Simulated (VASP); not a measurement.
A run of VASP 6.6.1 is set up as follows.

INCAR

```
SYSTEM = Be2Se
ALGO = Normal
EDIFF = 1E-6
ENCUT = 600
GGA = PE
GGA_COMPAT = .False.
ISIF = 2
ISMEAR = 0
LASPH = .True.
LCHARG = .False.
LREAL = .False.
LWAVE = .False.
NBANDS = 19
NELM = 120
PREC = Accurate
SIGMA = 0.2
```

File KPOINTS:

```
k-points
0
Gamma
  5 5 3
  0 0 0
```

The input POSCAR:

```
Be2Se
1.0
    3.2334112149      0.0000000000      0.0000000000
    0.0000000000      3.2334112149      0.0000000000
    0.0000000000      0.0000000000      8.0127339553
Be Se
4 2
Direct
    0.0000000000      0.0000000000      0.0000000000
    0.5000000000      0.5000000000      0.0000000000
    0.5000000000      0.0000000000      0.2153462514
    0.0000000000      0.5000000000      0.7846537486
    0.5000000000      0.0000000000      0.6972391364
    0.0000000000      0.5000000000      0.3027608636
```

Potentials or basis: VASP PAW PBE potentials, release 64 (Be, Se).

Command:

```console
$ cat potpaw_PBE.64/Be/POTCAR potpaw_PBE.64/Se/POTCAR > POTCAR
$ mpirun -np 1 vasp_std > vasp.out
```

**Question.** Predict the band gap on the k mesh.

**Answer.** Zero (bands 10 and 11 overlap by 1.79 eV).

**Question.** What does it give for the largest force?

**Answer.** 0.078 eV/Å.

Forces on the atoms (eV/Å):
```
Be   0.000  0.000  0.000
Be   0.000  0.000  0.000
Be   0.000  0.000 -0.078
Be   0.000  0.000  0.078
Se   0.000  0.000  0.033
Se   0.000  0.000 -0.033
```

Caveat: the k points lie up to 0.39 Å⁻¹ apart, too coarse for converged energies and pressures of a metal.

The PBE single point behind this (6 atoms in its input) took 46 s of wall time on one MPI rank of Intel Xeon 8259CL. The host was shared with other jobs.
